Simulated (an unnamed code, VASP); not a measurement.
# One calculation of CaO, two programs

File POSCAR:

```
CaO
1.0
    0.0000000000      2.6067317416      2.5963048146
    2.6067317416      0.0000000000      2.5963048146
    2.6067317416      2.6067317416      0.0000000000
Ca O
1 1
Direct
    0.0000000000      0.0000000000      0.0000000000
    0.2500000000      0.2500000000      0.2500000000
```

INCAR.step1

```
PREC = Accurate
ENCUT = 520
EDIFF = 1E-5
ISMEAR = 0
SIGMA = 0.01
LREAL = False
LASPH = True
NELM = 100
ALGO = Normal
ISIF = 2
LWAVE = True
LCHARG = False
GGA = PE
NBANDS = 15
```

INCAR.step2

```
PREC = Accurate
ENCUT = 520
EDIFF = 1E-6
ISMEAR = 0
SIGMA = 0.01
LREAL = False
LASPH = True
NELM = 100
ALGO = Normal
ISIF = 2
LWAVE = False
LCHARG = False
GGA = PE
LHFCALC = True
HFSCREEN = 0.2079
PRECFOCK = Normal
ISTART = 1
NBANDS = 15
```

File KPOINTS:

```
regular mesh
0
Gamma
  6 6 6
```

Input for the unnamed code:

```yaml
crystal:
  lattice:
    - [0.0, 2.6067317416, 2.5963048146]
    - [2.6067317416, 0.0, 2.5963048146]
    - [2.6067317416, 2.6067317416, 0.0]
  atoms:
    - { symbol: Ca, position: [0.0, 0.0, 0.0] }
    - { symbol: O, position: [0.25, 0.25, 0.25] }
kpoints:
  mp_grid: { grid: [6, 6, 6] }
  band_path:
    path:
      - [0.0, 0.0, 0.0]
      - [-0.5, -0.5, 0.0]
      - [-0.375, -0.375, 0.25]
      - [-0.375, 0.0, 0.375]
      - [0.0, 0.0, 0.5]
      - [-0.5, -0.25, 0.25]
    npoints: 1
hamiltonian:
  xc: hse06
scf:
  occupations: { method: fixed }
  n_extra_bands: 4
output:
  forces: true
  stress: true
  eigenvalues: true
```

Change from the starting cell: uniaxial_z strain -0.4%.

Alike in both runs: task single point; functional HSE06; k mesh 6 × 6 × 6; no spin polarisation.

```csv
,VASP,unnamed code
version,VASP 6.6.1,unnamed code
potentials or method,"VASP PAW PBE potentials, release 64 (Ca_sv, O)","plane waves, PAW"
plane-wave cutoff (eV),520,420
occupations,"gaussian, width 0.01 eV",fixed
valence electrons in the cell,16,16
```

The unnamed code gave:

- gap on the k mesh at the Fermi level (eV): 4.74
- pressure (GPa): 0.4

**Question.** What did VASP give for the same quantities?

**Answer.** gap on the k mesh at the Fermi level (eV): 4.72; pressure (GPa): 1.0.

The unnamed code's warnings: stress exchange threshold loose, stress scf threshold loose.
